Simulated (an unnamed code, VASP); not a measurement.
Two plane-wave programs on SrTiO3

INCAR

```
  PREC = Accurate
  ENCUT = 520
  EDIFF = 1E-8
  ISMEAR = -1
  SIGMA = 0.05
  LREAL = F
  LASPH = T
  NELM = 60
  ALGO = Normal
  ISIF = 2
  LWAVE = F
  LCHARG = F
  GGA = PS
  LEFG = T
  NBANDS = 28
```

The input KPOINTS:

```
Automatic mesh
0
Gamma
  7 7 7
```

File POSCAR:

```
SrTiO3
1.0
    3.9050000000      0.0195250000      0.0195250000
    0.0195250000      3.9050000000      0.0195250000
    0.0195250000      0.0195250000      3.9050000000
Sr Ti O
1 1 3
Direct
    0.0000000000      0.0000000000      0.0000000000
    0.5000000000      0.5000000000      0.5000000000
    0.0000000000      0.5000000000      0.5000000000
    0.5000000000      0.0000000000      0.5000000000
    0.5000000000      0.5000000000      0.0000000000
```

Input for the unnamed code:

```yaml
crystal:
  lattice:
    - [3.905, 0.019525, 0.019525]
    - [0.019525, 3.905, 0.019525]
    - [0.019525, 0.019525, 3.905]
  atoms:
    - { symbol: Sr, position: [0.0, 0.0, 0.0] }
    - { symbol: Ti, position: [0.5, 0.5, 0.5] }
    - { symbol: O, position: [0.0, 0.5, 0.5] }
    - { symbol: O, position: [0.5, 0.0, 0.5] }
    - { symbol: O, position: [0.5, 0.5, 0.0] }
kpoints:
  mp_grid: { grid: [7, 7, 7] }
scf:
  occupations: { method: fermi_dirac, width: 0.05 }
hamiltonian:
  xc: pbesol
  pseudopotentials: { kind: paw }
output:
  forces: true
  stress: true
  eigenvalues: true
  efg: { contact_densities: true }
  write_density: true
  write_potential: true
  elf: true
  volumetric_format: npy
```

Change from the starting cell: equal xy, yz and zx shear strains of +1 %, PAW files.

Alike in both runs: task electric field gradients; functional PBEsol; k mesh 7 × 7 × 7; occupations fermi-dirac, width 0.05 eV; no spin polarisation.

```csv
,VASP,unnamed code
version,VASP 6.6.1,unnamed code
potentials or method,"VASP PAW PBE potentials, release 64 (Sr_sv, Ti_sv, O)","PAW with the unnamed code's default frozen-core files, scalar-relativistic"
plane-wave cutoff (eV),520,420
valence electrons in the cell,40,40
```

The unnamed code gave:

- gap on the k mesh at the Fermi level (eV): 1.87
- pressure (GPa): -1.9
- traceless stress, the component that is largest in VASP (GPa): -1.12
- size of Vzz on the site where it differs most (V/Å²): 11.2

What did VASP give for the same quantities?

gap on the k mesh at the Fermi level (eV): 1.84; pressure (GPa): -1.3; traceless stress, the component that is largest in VASP (GPa): -1.12; size of Vzz on the site where it differs most (V/Å²): 9.7.

VASP's potentials were made for PBE, not for PBEsol. The functional is the same, so the differences come from potentials, cutoffs and numerics.

How long it took:

|  | unnamed code | VASP |
| --- | --- | --- |
| wall time | 2.8 s | not given |
| run on | 2 threads | 1 core |
| processor | Intel Xeon Platinum 8488C (Sapphire Rapids) | Intel Xeon Platinum 8275CL (Skylake/Cascade Lake) |
| launch command | `dft run input.yaml --threads 2 --pin off --max-ram 8192MiB --backend cpu --events-out ev --progress --plain --runs-dir out` | `mpirun -np 1 vasp_std > vasp.out` |

Each time is that of a single run on a shared host, so it is rough. A time includes anything else that the run computed. The unnamed code was a development build. These times show the scale of the cost.
